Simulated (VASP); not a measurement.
# GaN (P1) in VASP: single point with r2SCAN

Aim: the single point of GaN with r2SCAN.

Program: VASP 6.6.1. These are calculated values, not measurements. Logs are shortened: lines on timing, memory, paths and dates and some standing lists are left out, and cuts for length are marked.

## Step 1: The cell of the first run

The typed cell holds 8 atoms: a = 4.618 Å, b = 4.479 Å, c = 4.591 Å, α = 92.52°, β = 90.41°, γ = 85.31°.

## Step 2: Single point, r2SCAN (atoms moved at random and the cell strained at random)

POSCAR

```
GaN
1.0
    4.6144115089     -0.1858916166      0.0146400197
    0.1858916166     -4.4745264361      0.0994444867
   -0.0146400197      0.0994444867     -4.5902102202
Ga N
4 4
Direct
   -0.0078509207      0.5389014785      0.4346210135
    0.4862415831      0.0227623348      0.4964713079
    0.4984380865      0.5131367107      0.0107433050
   -0.0203560958     -0.0856291344      0.0293179779
    0.7234409193      0.7656762388      0.7428051672
    0.2505087521      0.1976582320      0.7621541119
    0.3000337044      0.7907396168      0.2766305952
    0.7695439711      0.2567545227      0.2472565213
```

INCAR.step1

```
  PREC = Accurate
  ENCUT = 520
  ISMEAR = 0
  SIGMA = 0.2
  LREAL = False
  LASPH = True
  NELM = 100
  NBANDS = 46
  GGA = PE
  ALGO = Normal
  EDIFF = 1E-4
  LWAVE = True
  LCHARG = False
```

INCAR.step2

```
  PREC = Accurate
  ENCUT = 520
  EDIFF = 1E-7
  ISMEAR = 0
  SIGMA = 0.2
  LREAL = False
  LASPH = True
  NELM = 100
  ALGO = Normal
  ISIF = 2
  LWAVE = False
  LCHARG = False
  METAGGA = R2SCAN
  LMIXTAU = True
  NBANDS = 46
  ISTART = 1
```

KPOINTS

```
regular mesh
0
Gamma
  6 6 6
```

Potentials or basis: VASP PAW PBE potentials, release 64 (Ga_d, N).

Launch:

```bash
cat potpaw_PBE.64/Ga_d/POTCAR potpaw_PBE.64/N/POTCAR > POTCAR
cp INCAR.step1 INCAR
mpirun -np 1 vasp_std > vasp.out
cp INCAR.step2 INCAR
mpirun -np 1 vasp_std > vasp.out
```

OUTCAR:

```text
PREC = Accurate
   ENCUT = 520
   EDIFF = 1E-7
   ISMEAR = 0
   LREAL = False
   LASPH = True
   NELM = 100
   ISIF = 2
   METAGGA = R2SCAN
   ISTART = 1

 ion  position               nearest neighbor table
   1  0.992  0.539  0.435-   8 1.87   7 2.04   5 2.07   4 2.56
   2  0.486  0.023  0.496-   7 1.70   6 1.76   5 1.92   8 2.11
   3  0.498  0.513  0.011-   7 1.89   8 1.98   5 2.05   6 2.17   4 2.87
   4  0.980  0.914  0.029-   5 1.90   7 1.92   8 1.98   6 2.26   1 2.56   3 2.87
   5  0.723  0.766  0.743-   4 1.90   2 1.92   3 2.05   1 2.07
   6  0.251  0.198  0.762-   2 1.76   3 2.17   4 2.26
   7  0.300  0.791  0.277-   2 1.70   3 1.89   4 1.92   1 2.04
   8  0.770  0.257  0.247-   1 1.87   3 1.98   4 1.98   2 2.11

  LATTYP: Found a triclinic cell.
 ALAT       =     7.7841722651
 B/A-ratio  =     1.3166030316
 C/A-ratio  =     0.5754613293
 COS(alpha) =     0.0025551934
 COS(beta)  =     0.5528954132
 COS(gamma) =     0.7915203170

  Lattice vectors:

 A1 = (   4.4138798726,   4.3880793062,  -4.6750146872)
 A2 = (   4.5851314695,   0.0129973568,  -9.1657804207)
 A3 = (  -0.1858916166,   4.4745264361,  -0.0994444867)

Analysis of symmetry for initial positions (statically):
=====================================================================
 Subroutine PRICEL returns:
 Original cell was already a primitive cell.

 Routine SETGRP: Setting up the symmetry group for a
 triclinic supercell.

 Subroutine GETGRP returns: Found  1 space group operations
 (whereof  1 operations were pure point group operations)
 out of a pool of  2 trial point group operations.

The static configuration has the point symmetry C_1 .

Analysis of symmetry for dynamics (positions and initial velocities):
=====================================================================
 Subroutine PRICEL returns:
 Original cell was already a primitive cell.

 Routine SETGRP: Setting up the symmetry group for a
 triclinic supercell.

 Subroutine GETGRP returns: Found  1 space group operations
 (whereof  1 operations were pure point group operations)
 out of a pool of  2 trial point group operations.

The dynamic configuration has the point symmetry C_1 .

 Subroutine INISYM returns: Found  1 space group operations
 (whereof  1 operations are pure point group operations),
 and found     1 'primitive' translations

----------------------------------------------------------------------------------------

                                     Primitive cell

  volume of cell :      94.5708

  direct lattice vectors                    reciprocal lattice vectors
     4.614411509 -0.185891617  0.014640020     0.217076794  0.009007280 -0.000497207
     0.185891617 -4.474526436  0.099444487    -0.009007280 -0.223968739 -0.004823437
    -0.014640020  0.099444487 -4.590210220     0.000497207 -0.004823437 -0.217961029

  length of vectors
     4.618177519  4.479490119  4.591310641     0.217264155  0.224201678  0.218014960

  position of ions in fractional coordinates (direct lattice)
     0.992149079  0.538901479  0.434621013
     0.486241583  0.022762335  0.496471308
     0.498438087  0.513136711  0.010743305
     0.979643904  0.914370866  0.029317978
     0.723440919  0.765676239  0.742805167
     0.250508752  0.197658232  0.762154112
     0.300033704  0.790739617  0.276630595
     0.769543971  0.256754523  0.247256521

  ion indices of the primitive-cell ions
   primitive index   ion index
                 1           1
                 2           2
                 3           3
                 4           4
                 5           5
                 6           6
                 7           7
                 8           8

----------------------------------------------------------------------------------------

 KPOINTS: regular mesh

Automatic generation of k-mesh.
 Grid dimensions read from file:
 generate k-points for:    6    6    6

 Generating k-lattice:

  Cartesian coordinates                     Fractional coordinates (reciprocal lattice)
     0.036179466  0.001501213 -0.000082868     0.166666667  0.000000000  0.000000000
    -0.001501213 -0.037328123 -0.000803906    -0.000000000  0.166666667  0.000000000
     0.000082868 -0.000803906 -0.036326838     0.000000000  0.000000000  0.166666667

  Length of vectors
     0.036210692  0.037366946  0.036335827

  Shift w.r.t. Gamma in fractional coordinates (k-lattice)
     0.000000000  0.000000000  0.000000000

 Subroutine IBZKPT returns following result:
 ===========================================

 Found    112 irreducible k-points:

 Following reciprocal coordinates:
            Coordinates               Weight
  0.000000  0.000000  0.000000      1.000000
  0.166667 -0.000000  0.000000      2.000000
  0.333333 -0.000000  0.000000      2.000000
  0.500000 -0.000000  0.000000      1.000000
 -0.000000  0.166667  0.000000      2.000000
  0.166667  0.166667  0.000000      2.000000
[... 16 lines left out ...]
  0.333333 -0.000000  0.166667      2.000000
  0.500000 -0.000000  0.166667      2.000000
 [... further k-points ...]
   k-points           NKPTS =    112   k-points in BZ     NKDIM =    112   number of bands    NBANDS=     46
   number of dos      NEDOS =    301   number of ions     NIONS =      8
   total plane-waves  NPLWV =  46656
   dimension x,y,z NGX =    36 NGY =   36 NGZ =   36
   dimension x,y,z NGXF=    72 NGYF=   72 NGZF=   72
   ions per type =               4   4
   NGX,Y,Z   is equivalent  to a cutoff of  12.96, 13.36, 13.04 a.u.
   NGXF,Y,Z  is equivalent  to a cutoff of  25.92, 26.72, 26.07 a.u.
 SYSTEM =  unknown system
   PREC   = accura    normal or accurate (medium, high low for compatibility)
   ISTART =      1    job   : 0-new  1-cont  2-samecut
   ICHARG =      0    charge: 1-file 2-atom 10-const
   ISPIN  =      1    spin polarized calculation?
   LNONCOLLINEAR =      F non collinear calculations
   LSORBIT =      F    spin-orbit coupling
   LASPH  =      T    aspherical Exc in radial PAW
   ENCUT  =  520.0 eV  38.22 Ry    6.18 a.u.   8.59  8.33  8.54*2*pi/ulx,y,z
   NELM   =    100;   NELMIN=  2; NELMDL=  0     # of ELM steps
   EDIFF  = 0.1E-06   stopping-criterion for ELM
   LREAL  =      F    real-space projection
   EDIFFG = 0.1E-05   stopping-criterion for IOM
   NSW    =      0    number of steps for IOM
   IBRION =     -1    ionic relax: 0-MD 1-quasi-New 2-CG
   NFREE  =      0    steps in history (QN), initial steepest desc. (CG)
   ISIF   =      2    stress and relaxation
   ISYM   =      2    0-nonsym 1-usesym 2-fastsym
   POTIM  = 0.5000    time-step for ionic-motion
   TEBEG  =    0.0;   TEEND  =   0.0 temperature during run
   PSTRESS=    0.0 pullay stress
   NELECT =      72.0000    total number of electrons
   NUPDOWN=      -1.0000    fix difference up-down
   EMIN   =  10.00;   EMAX   =-10.00  energy-range for DOS
   EFERMI =   0.00;   METHOD = LEGACY
   ISMEAR =     0;   SIGMA  =   0.20  broadening in eV -4-tet -1-fermi 0-gaus
   EFERMI_NEDOS =   21; number of points for ismear=-14 and -15
   IALGO  =     38    algorithm
   IMIX   =      4    mixing-type and parameters
     AMIX     =   0.40;   BMIX     =  1.00
     AMIX_MAG =   1.60;   BMIX_MAG =  1.00
  volume/ion in A,a.u.               =      11.82        79.77
  Fermi-wavevector in a.u.,A,eV,Ry     =   1.494858  2.824872 30.403588  2.234601
  Thomas-Fermi vector in A             =   2.607077
   LORBIT       =      0    0 simple, 1 ext, 2 COOP (PROOUT), +10 PAW based schemes
   METAGGA = R2SCAN    functional components
   LHFCALC =     F    Hartree Fock is set to
   AEXX    =    0.0000 exact exchange contribution
   IVDW    =     0    specifies the selected vdW correction
   LEPSILON=     F    determine dielectric tensor
   LRPA    =     F    only Hartree local field effects (RPA)
 non-spin polarized calculation
 Gauss-broadening in eV      SIGMA  =   0.20
  energy-cutoff  :      520.00
  volume of cell :       94.57
 maximum number of plane-waves:      2565
 NGX is ok and might be reduce to    36
   NGX = 17   NGY = 17   NGZ = 17

 number of electron      72.0000000 magnetization

 Free energy of the ion-electron system (eV)
  ---------------------------------------------------
  ext. energy  EPLUGINS =         0.00000000
  ---------------------------------------------------
  free energy    TOTEN  =       -83.02104540 eV

  energy without entropy =      -83.01785905  energy(sigma->0) =      -83.01945223

 E-fermi :   5.5221     XC(G=0): -12.4594

 val. band max:        5.4782003840   @ k =   0.0000   0.0000   0.0000
 cond. band min:       5.7376538909   @ k =   0.1667  -0.0000   0.0000
 fundamental gap:      0.2594535069
 Fermi energy:         5.5220811580

 k-point     1 :       0.0000    0.0000    0.0000
  band No.  band energies     occupation
      1     -12.7435      2.00000
      2     -11.2775      2.00000
      3     -11.0020      2.00000
      4     -10.2832      2.00000
      5      -9.8272      2.00000
      6      -9.7578      2.00000
[... 38 lines left out ...]
     45      15.5078      0.00000
     46      16.1547      0.00000

 k-point     2 :       0.1667   -0.0000    0.0000
  band No.  band energies     occupation
      1     -12.6863      2.00000
      2     -11.2915      2.00000
      3     -11.0029      2.00000
      4     -10.2639      2.00000
      5      -9.8235      2.00000
      6      -9.7553      2.00000
[... 38 lines left out ...]
     45      15.3773      0.00000
     46      15.7650      0.00000

 k-point     3 :       0.3333   -0.0000    0.0000
  band No.  band energies     occupation
      1     -12.5609      2.00000
      2     -11.3257      2.00000
      3     -11.0049      2.00000
      4     -10.2190      2.00000
      5      -9.8128      2.00000
      6      -9.7510      2.00000
[... 38 lines left out ...]
     45      14.8834      0.00000
     46      14.9915      0.00000

 k-point     4 :       0.5000   -0.0000    0.0000
  band No.  band energies     occupation
      1     -12.4913      2.00000
      2     -11.3471      2.00000
      3     -11.0058      2.00000
      4     -10.1922      2.00000
      5      -9.8043      2.00000
      6      -9.7497      2.00000
[... 920 lines left out ...]
     45      14.9257      0.00000
     46      15.9019      0.00000

 k-point    23 :       0.3333   -0.0000    0.1667
  band No.  band energies     occupation
      1     -12.5265      2.00000
      2     -11.3150      2.00000
      3     -11.0223      2.00000
      4     -10.2096      2.00000
      5      -9.8294      2.00000
      6      -9.7496      2.00000
[... 38 lines left out ...]
     45      14.6676      0.00000
     46      15.0087      0.00000

 k-point    24 :       0.5000   -0.0000    0.1667
  band No.  band energies     occupation
      1     -12.4812      2.00000
      2     -11.3151      2.00000
      3     -11.0185      2.00000
      4     -10.1840      2.00000
      5      -9.8252      2.00000
      6      -9.7518      2.00000
[... 38 lines left out ...]
     45      14.2174      0.00000
     46      14.7119      0.00000

 [... further k-points ...]

------------------------ aborting loop because EDIFF is reached ----------------------------------------

  FORCE on cell =-STRESS in cart. coord.  units (eV):
  Direction    XX          YY          ZZ          XY          YZ          ZX
  --------------------------------------------------------------------------------------
  -------------------------------------------------------------------------------------
  Total        2.0756038      1.2791599      2.8502778      6.1566459      7.0437832     -2.3613969
  in kB       35.1639726     21.6709685     48.2881612    104.3032059    119.3326995    -40.0057555
  external PRESSURE =      35.0410341 kB  Pullay stress =       0.0000000 kB

 VOLUME and BASIS-vectors are now :
 -----------------------------------------------------------------------------
  energy-cutoff  :      520.00
  volume of cell :       94.57
      direct lattice vectors                 reciprocal lattice vectors
     4.614411509 -0.185891617  0.014640020     0.217076794  0.009007280 -0.000497207
     0.185891617 -4.474526436  0.099444487    -0.009007280 -0.223968739 -0.004823437
    -0.014640020  0.099444487 -4.590210220     0.000497207 -0.004823437 -0.217961029

 POSITION                                       TOTAL-FORCE (eV/Angst)
 -----------------------------------------------------------------------------------
      4.67200     -2.55254     -1.92689         0.886596      1.853248     -4.469656
      2.24068     -0.14287     -2.26953         4.100181     -3.204534     -2.026571
      2.39523     -2.38763      0.00901         0.226481      2.516095      2.527178
      4.69002     -4.27057     -0.02930         0.864347     -4.571479      2.600160
      3.46971     -3.48665     -3.32290         1.685835      2.016750     -0.253563
      1.18154     -0.85520     -3.47512        -2.097325     -4.155007     -2.336358
      1.52742     -3.56645     -1.18677        -4.567145      4.915285      3.508971
      3.59510     -1.26732     -1.09816        -1.098970      0.629642      0.449838
 -----------------------------------------------------------------------------------
    total drift:                               -0.002560     -0.025360     -0.010359

  FREE ENERGIE OF THE ION-ELECTRON SYSTEM (eV)
  ---------------------------------------------------
  free  energy   TOTEN  =       -83.0210454037 eV

  energy  without entropy=      -83.0178590488  energy(sigma->0) =      -83.01945223
```

Run time: 12 min. Hardware: 1 thread of Intel Xeon 6975P-C (Granite Rapids), shared host; peak memory 0.46 GiB.

What came out:

```yaml
Free_energy: -83.0210 eV
Pressure: 3.5 GPa
Largest_force: 7.572 eV/Å
```

Forces on the atoms (eV/Å):
```
Ga   0.887  1.853 -4.470
Ga   4.100 -3.205 -2.027
Ga   0.226  2.516  2.527
Ga   0.864 -4.571  2.600
N    1.686  2.017 -0.254
N   -2.097 -4.155 -2.336
N   -4.567  4.915  3.509
N   -1.099  0.630  0.450
```

Stress tensor (GPa, compression positive):
```
 3.52 10.43 -4.00
10.43  2.17 11.93
-4.00 11.93  4.83
```

Caveat: the cell differs from its parent crystal (atoms moved at random and the cell strained at random); the PAW data sets were made with another functional, which shifts forces and pressure a little.
